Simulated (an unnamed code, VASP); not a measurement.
# Si2B2W: VASP beside the unnamed code

```
Si B W
1.0
     3.07207    0.00000    0.00000
     0.00000    3.07207    0.00000
     0.00000    0.00000    6.08874
Si B W
2 2 1
Direct
  0.50000 0.50000 0.40002
  0.00000 0.00000 0.14495
  0.50000 0.00000 0.89114
  0.00000 0.50000 0.89114
  0.00000 0.00000 0.61019
```

Alike in both runs: functional PBE; k mesh 12 × 12 × 6; occupations gaussian, width 0.1 eV; no spin polarisation.

The unnamed code relaxed the structure, and its values are those at the end. VASP's run is a single point on that final structure, the one shown.

```csv
,VASP,unnamed code
version,VASP 6.6.1,unnamed code
potentials or method,"VASP PAW PBE potentials, release 64 (Si, B, W_sv)","scalar-relativistic, plane waves, PAW"
plane-wave cutoff (eV),520,420
valence electrons in the cell,28,28
```

```tsv
	VASP	unnamed code	unnamed code less VASP
gap on the k mesh at the Fermi level (eV)	none	none	-
pressure (GPa)	0.1	0.0	-0.11
rms of the force components (eV/Å)	0.008	0.003	-0.0056
```

A gap of «none» marks a metal or a gap that the smearing closes.

Neither program's run includes spin-orbit coupling.

Cost of the runs:

- unnamed code: 133 s of wall time on 1 thread of an Arm Neoverse N1, started by `dft run input.yaml --threads 1 --pin off --max-ram 2560MiB --backend cpu --events-out ev --progress --plain --runs-dir out`.

Each run was timed once on a host shared with other jobs, which can slow it. The unnamed code's time covers its whole relaxation, of 5 steps. The unnamed code was a development build. These times show the scale of the cost.
